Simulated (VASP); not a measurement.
# Sc2SiF2 (P-3m1) in VASP: relaxation of cell and atoms with PBE

Aim: the relaxation of cell and atoms of Sc2SiF2 with PBE.

All numbers are computed with VASP 6.6.1; they aren't measurements. Logs are shortened: lines on timing, memory, paths and dates and some standing lists are left out, and cuts for length are marked.

## 1. The cell of the first run

The structure is trigonal, space group P-3m1 (No. 164). The conventional cell has a = 3.700 Å, b = 3.700 Å, c = 6.030 Å, α = 90.00°, β = 90.00°, γ = 120.00°. Within 2.8 Å of Sc (site symmetry 3m) lie 4 F at 2.11 to 2.20 Å and 3 Si at 2.72 Å. Within 3.7 Å of Si (site symmetry -3m) lie 6 Sc at 2.72 Å and 6 F at 3.09 Å and 6 Si at 3.70 Å. F (site symmetry 3m) has 4 Sc at 2.11 to 2.20 Å and 3 F at 2.65 Å within 2.8 Å.

## 2. Relaxation of cell and atoms, PBE

File INCAR:

```
SYSTEM = Sc2SiF2
PREC = Accurate ; ENCUT = 600
EDIFF = 1E-7 ; ISMEAR = 0
SIGMA = 0.15 ; LREAL = .False.
LASPH = .True. ; NELM = 120
ALGO = Normal ; ISIF = 3
LWAVE = .False. ; LCHARG = .False.
GGA = PE ; IBRION = 2
NSW = 36 ; EDIFFG = -0.08
GGA_COMPAT = .False. ; NELMIN = 4
```

File KPOINTS:

```
Automatic mesh
0
Gamma
  4 4 2
  0 0 0
```

File POSCAR:

```
Sc2SiF2
1.0
    3.7000000000      0.0000000000      0.0000000000
   -1.8500000000      3.2042939900      0.0000000000
    0.0000000000      0.0000000000      6.0300000000
Sc Si F
2 1 2
Direct
    0.6666666700      0.3333333300      0.7200000000
    0.3333333300      0.6666666700      0.2800000000
    0.0000000000      0.0000000000      0.0000000000
    0.6666666700      0.3333333300      0.3700000000
    0.3333333300      0.6666666700      0.6300000000
```

Potentials or basis: VASP PAW PBE potentials, release 64 (Sc_sv, Si, F).

The run is started by

```bash
$ cat potpaw_PBE.64/Sc_sv/POTCAR potpaw_PBE.64/Si/POTCAR potpaw_PBE.64/F/POTCAR > POTCAR
$ mpirun -np 1 vasp_std > vasp.out
```

OUTCAR:

```text
SYSTEM = Sc2SiF2
   PREC = Accurate
   ENCUT = 600
   EDIFF = 1E-7
   ISMEAR = 0
   LREAL = .False.
   LASPH = .True.
   NELM = 120
   ISIF = 3
   GGA = PE
   IBRION = 2
   NSW = 36
   EDIFFG = -0.08
   NELMIN = 4

 ion  position               nearest neighbor table
   1  0.667  0.333  0.720-   4 2.11   5 2.20   5 2.20   5 2.20   3 2.72   3 2.72   3 2.72   2 3.41
                             2 3.41   2 3.41
   2  0.333  0.667  0.280-   5 2.11   4 2.20   4 2.20   4 2.20   3 2.72   3 2.72   3 2.72   1 3.41
                             1 3.41   1 3.41
   3  0.000  0.000  0.000-   1 2.72   2 2.72   2 2.72   1 2.72   1 2.72   2 2.72
   4  0.667  0.333  0.370-   1 2.11   2 2.20   2 2.20   2 2.20
   5  0.333  0.667  0.630-   2 2.11   1 2.20   1 2.20   1 2.20

  LATTYP: Found a hexagonal cell.
 ALAT       =     3.7000000000
 C/A-ratio  =     1.6297297297

  Lattice vectors:

 A1 = (   3.7000000000,   0.0000000000,   0.0000000000)
 A2 = (  -1.8500000000,   3.2042939900,   0.0000000000)
 A3 = (   0.0000000000,   0.0000000000,   6.0300000000)

Analysis of symmetry for initial positions (statically):
=====================================================================
 Subroutine PRICEL returns:
 Original cell was already a primitive cell.

 Routine SETGRP: Setting up the symmetry group for a
 hexagonal supercell.

 Subroutine GETGRP returns: Found 12 space group operations
 (whereof 12 operations were pure point group operations)
 out of a pool of 24 trial point group operations.

The static configuration has the point symmetry D_3d.

Analysis of symmetry for dynamics (positions and initial velocities):
=====================================================================
 Subroutine PRICEL returns:
 Original cell was already a primitive cell.

 Routine SETGRP: Setting up the symmetry group for a
 hexagonal supercell.

 Subroutine GETGRP returns: Found 12 space group operations
 (whereof 12 operations were pure point group operations)
 out of a pool of 24 trial point group operations.

The dynamic configuration has the point symmetry D_3d.

 Subroutine INISYM returns: Found 12 space group operations
 (whereof 12 operations are pure point group operations),
 and found     1 'primitive' translations

----------------------------------------------------------------------------------------

                                     Primitive cell

  volume of cell :      71.4910

  direct lattice vectors                    reciprocal lattice vectors
     3.700000000  0.000000000  0.000000000     0.270270270  0.156040613  0.000000000
    -1.850000000  3.204293990  0.000000000     0.000000000  0.312081227  0.000000000
     0.000000000  0.000000000  6.030000000     0.000000000  0.000000000  0.165837479

  length of vectors
     3.700000000  3.699999997  6.030000000     0.312081227  0.312081227  0.165837479

  position of ions in fractional coordinates (direct lattice)
     0.666666670  0.333333330  0.720000000
     0.333333330  0.666666670  0.280000000
     0.000000000  0.000000000  0.000000000
     0.666666670  0.333333330  0.370000000
     0.333333330  0.666666670  0.630000000

  ion indices of the primitive-cell ions
   primitive index   ion index
                 1           1
                 2           2
                 3           3
                 4           4
                 5           5

----------------------------------------------------------------------------------------

 KPOINTS: Automatic mesh

Automatic generation of k-mesh.
 Grid dimensions read from file:
 generate k-points for:    4    4    2

 Generating k-lattice:

  Cartesian coordinates                     Fractional coordinates (reciprocal lattice)
     0.067567568  0.039010153  0.000000000     0.250000000  0.000000000  0.000000000
     0.000000000  0.078020307  0.000000000     0.000000000  0.250000000  0.000000000
     0.000000000  0.000000000  0.082918740     0.000000000  0.000000000  0.500000000

  Length of vectors
     0.078020307  0.078020307  0.082918740

  Shift w.r.t. Gamma in fractional coordinates (k-lattice)
     0.000000000  0.000000000  0.000000000

 Subroutine IBZKPT returns following result:
 ===========================================

 Found      8 irreducible k-points:

 Following reciprocal coordinates:
            Coordinates               Weight
  0.000000  0.000000  0.000000      1.000000
  0.250000  0.000000  0.000000      6.000000
  0.500000  0.000000  0.000000      3.000000
  0.250000  0.250000  0.000000      6.000000
  0.000000  0.000000  0.500000      1.000000
  0.250000  0.000000  0.500000      6.000000
  0.500000  0.000000  0.500000      3.000000
  0.250000  0.250000  0.500000      6.000000
   k-points           NKPTS =      8   k-points in BZ     NKDIM =      8   number of bands    NBANDS=     24
   number of dos      NEDOS =    301   number of ions     NIONS =      5
   total plane-waves  NPLWV =  43200
   dimension x,y,z NGX =    30 NGY =   30 NGZ =   48
   dimension x,y,z NGXF=    60 NGYF=   60 NGZF=   96
   ions per type =               2   1   2
   NGX,Y,Z   is equivalent  to a cutoff of  13.48, 13.48, 13.23 a.u.
   NGXF,Y,Z  is equivalent  to a cutoff of  26.96, 26.96, 26.47 a.u.
 SYSTEM =  Sc2SiF2
   PREC   = accura    normal or accurate (medium, high low for compatibility)
   ISTART =      0    job   : 0-new  1-cont  2-samecut
   ICHARG =      2    charge: 1-file 2-atom 10-const
   ISPIN  =      1    spin polarized calculation?
   LNONCOLLINEAR =      F non collinear calculations
   LSORBIT =      F    spin-orbit coupling
   LASPH  =      T    aspherical Exc in radial PAW
   ENCUT  =  600.0 eV  44.10 Ry    6.64 a.u.   7.39  7.39 12.04*2*pi/ulx,y,z
   NELM   =    120;   NELMIN=  4; NELMDL= -5     # of ELM steps
   EDIFF  = 0.1E-06   stopping-criterion for ELM
   LREAL  =      F    real-space projection
   EDIFFG = -.8E-01   stopping-criterion for IOM
   NSW    =     36    number of steps for IOM
   IBRION =      2    ionic relax: 0-MD 1-quasi-New 2-CG
   NFREE  =      1    steps in history (QN), initial steepest desc. (CG)
   ISIF   =      3    stress and relaxation
   ISYM   =      2    0-nonsym 1-usesym 2-fastsym
   POTIM  = 0.5000    time-step for ionic-motion
   TEBEG  =    0.0;   TEEND  =   0.0 temperature during run
   PSTRESS=    0.0 pullay stress
   NELECT =      40.0000    total number of electrons
   NUPDOWN=      -1.0000    fix difference up-down
   EMIN   =  10.00;   EMAX   =-10.00  energy-range for DOS
   EFERMI =   0.00;   METHOD = LEGACY
   ISMEAR =     0;   SIGMA  =   0.15  broadening in eV -4-tet -1-fermi 0-gaus
   EFERMI_NEDOS =   21; number of points for ismear=-14 and -15
   IALGO  =     38    algorithm
   IMIX   =      4    mixing-type and parameters
     AMIX     =   0.40;   BMIX     =  1.00
     AMIX_MAG =   1.60;   BMIX_MAG =  1.00
  volume/ion in A,a.u.               =      14.30        96.49
  Fermi-wavevector in a.u.,A,eV,Ry     =   1.348997  2.549235 24.759791  1.819793
  Thomas-Fermi vector in A             =   2.476620
   LORBIT       =      0    0 simple, 1 ext, 2 COOP (PROOUT), +10 PAW based schemes
   GGA     = PE    functional components
   LHFCALC =     F    Hartree Fock is set to
   AEXX    =    0.0000 exact exchange contribution
   IVDW    =     0    specifies the selected vdW correction
   LEPSILON=     F    determine dielectric tensor
   LRPA    =     F    only Hartree local field effects (RPA)
 conjugate gradient relaxation of ions
 non-spin polarized calculation
 Gauss-broadening in eV      SIGMA  =   0.15
  energy-cutoff  :      600.00
  volume of cell :       71.49
 maximum number of plane-waves:      2424
 NGX is ok and might be reduce to    30

--------------------------------------- Ionic step        1  -------------------------------------------

 number of electron      40.0000012 magnetization

 Free energy of the ion-electron system (eV)
  ---------------------------------------------------
  ext. energy  EPLUGINS =         0.00000000
  ---------------------------------------------------
  free energy    TOTEN  =       -31.76489915 eV

  energy without entropy =      -31.72491861  energy(sigma->0) =      -31.74490888

------------------------ aborting loop because EDIFF is reached ----------------------------------------

  FORCE on cell =-STRESS in cart. coord.  units (eV):
  Direction    XX          YY          ZZ          XY          YZ          ZX
  --------------------------------------------------------------------------------------
  -------------------------------------------------------------------------------------
  Total        3.8229643      3.8229642      6.3463498     -0.0000000      0.0000000      0.0000000
  in kB       85.6760486     85.6760484    142.2273756     -0.0000000      0.0000000      0.0000000
  external PRESSURE =     104.5264908 kB  Pullay stress =       0.0000000 kB
[... 63 lines left out ...]
  energy  without entropy=      -32.4557767234  energy(sigma->0) =      -32.46397482

--------------------------------------- Ionic step        3  -------------------------------------------

 number of electron      39.9999994 magnetization

 E-fermi :   5.1746     XC(G=0):  -9.9902

 val. band max:        5.0405563304   @ k =   0.5000   0.0000   0.0000
 cond. band min:       5.2121275208   @ k =   0.0000   0.0000   0.0000
 fundamental gap:      0.1715711904
 Fermi energy:         5.1745855382

 k-point     1 :       0.0000    0.0000    0.0000
  band No.  band energies     occupation
      1     -45.5579      2.00000
      2     -45.5499      2.00000
      3     -24.3166      2.00000
      4     -24.1513      2.00000
      5     -24.1513      2.00000
      6     -24.1389      2.00000
[... 397 lines left out ...]
  energy  without entropy=      -32.7113523841  energy(sigma->0) =      -32.71751149

--------------------------------------- Ionic step        8  -------------------------------------------

 number of electron      40.0000009 magnetization

 Free energy of the ion-electron system (eV)
  ---------------------------------------------------
  ext. energy  EPLUGINS =         0.00000000
  ---------------------------------------------------
  free energy    TOTEN  =       -32.72600590 eV

  energy without entropy =      -32.71343857  energy(sigma->0) =      -32.71972223

 E-fermi :   5.3262     XC(G=0): -10.2130

 val. band max:        5.1692586026   @ k =   0.5000   0.0000   0.0000
 cond. band min:       5.3596119234   @ k =   0.0000   0.0000   0.0000
 fundamental gap:      0.1903533207
 Fermi energy:         5.3262056745

 k-point     1 :       0.0000    0.0000    0.0000
  band No.  band energies     occupation
      1     -45.0696      2.00000
      2     -45.0606      2.00000
      3     -23.8931      2.00000
      4     -23.6645      2.00000
      5     -23.6645      2.00000
      6     -23.6519      2.00000
[... 237 lines left out ...]
  FREE ENERGIE OF THE ION-ELECTRON SYSTEM (eV)
  ---------------------------------------------------
  free  energy   TOTEN  =       -32.7260058991 eV

  energy  without entropy=      -32.7134385679  energy(sigma->0) =      -32.71972223

 reached required accuracy - stopping structural energy minimisation
```

Run time: 2.8 min. Hardware: 1 thread of Intel Xeon 8481C, shared host; peak memory 0.21 GiB.

Results:

* Free energy: -32.7260 eV
* Relaxed volume: 15.60 Å³/atom
* Relaxed cell: a = 3.747 Å, b = 3.747 Å, c = 6.418 Å, α = 90.00°, β = 90.00°, γ = 120.00°
* Space group after relaxing (to 0.1 Å): P-3m1 (No. 164)
* Energy gained by relaxing: 192.2 meV/atom
* Ionic steps: 8
* Pressure after relaxing: -0.4 GPa
* Largest force after relaxing: 0.058 eV/Å
* Band gap on the k mesh: zero (bands 20 and 21 overlap by 0.25 eV)

Forces in eV/Å, atoms in the order of the input:
```
Sc   0.000  0.000  0.058
Sc   0.000  0.000 -0.058
Si   0.000  0.000  0.000
F    0.000  0.000  0.024
F    0.000  0.000 -0.024
```

The path:
| step | energy change (eV) | largest force (eV/Å) | pressure (GPa) | volume (Å³) |
| --- | --- | --- | --- | --- |
| 1 | 0.0000 | 2.5832 | 10.45 | 71.49 |
| 2 | -0.7073 | 1.0146 | -4.06 | 81.57 |
| 3 | -0.7102 | 0.9496 | -4.60 | 82.17 |
| 4 | -0.9227 | 0.4509 | -1.38 | 79.16 |
| 5 | -0.9302 | 0.3292 | -0.54 | 78.54 |
| 6 | -0.9503 | 0.2296 | 0.03 | 77.86 |
| 7 | -0.9588 | 0.0976 | 0.80 | 77.09 |
| 8 | -0.9611 | 0.0584 | -0.38 | 78.02 |

Final structure:
```
Sc Si F
1.0
     3.74667    0.00000    0.00000
    -1.87333    3.24471    0.00000
     0.00000    0.00000    6.41786
Sc Si F
2 1 2
Direct
  0.66667 0.33333 0.75045
  0.33333 0.66667 0.24955
  0.00000 0.00000 0.00000
  0.66667 0.33333 0.39606
  0.33333 0.66667 0.60394
```

Caveat: the k points lie up to 0.49 Å⁻¹ apart in the final cell; semilocal functionals underestimate gaps, and a narrow one can read as zero; the relaxation stopped at a loose force limit of 0.08 eV/Å, so its end isn't a converged minimum.

The gap in the log of VASP goes by the Fermi energy; the results here count the filled bands.